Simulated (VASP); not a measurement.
Crystal: Ir.

```
Ir
1.0
     2.53210    0.00000    0.00000
    -1.26605    2.19286    0.00000
     0.00000    0.00000    4.10551
Ir
2
Cartesian
  1.2660 0.7310 3.0791
  0.0000 1.4619 1.0264
```

This isn't the form of Ir at room conditions, which is fcc.

Base run:

| Item | Value |
| --- | --- |
| Program | VASP 6.6.1 |
| Functional | LDA |
| Potentials or basis | VASP PAW LDA potentials, release 64 (Ir) |
| Cutoff | 520 eV |
| k mesh | 21 × 21 × 12 |
| Occupations | gaussian, width 0.15 eV |
| Spin | collinear spin |
| Starting moments | [0.3, 0.3] μB |
| Fixed moment | 0.6 μB |

Its results: pressure 137.9 GPa; site moments Ir +0.29 μB.

Question: The run is repeated on the same cell with these changes: fixed moment from 0.6 μB to 0.4 μB; moments at the start from [0.3, 0.3] to [0.2, 0.2]. What comes out?

Answer: Pressure 137.1 GPa; site moments Ir +0.19 μB.

Caveats: the cell stands under pressure; the total moment is fixed, so each spin has its own Fermi level and the state may be an excited one.

Run times: of two timed runs behind this (LDA single point; inputs of 2 atoms), the shorter took 3.7 min of wall time and the longer 5.8 min, on one MPI rank of AMD EPYC 7R13 or Intel Xeon 8481C. Launch command: `mpirun -np 1 vasp_std > vasp.out`. The hosts were shared with other jobs.
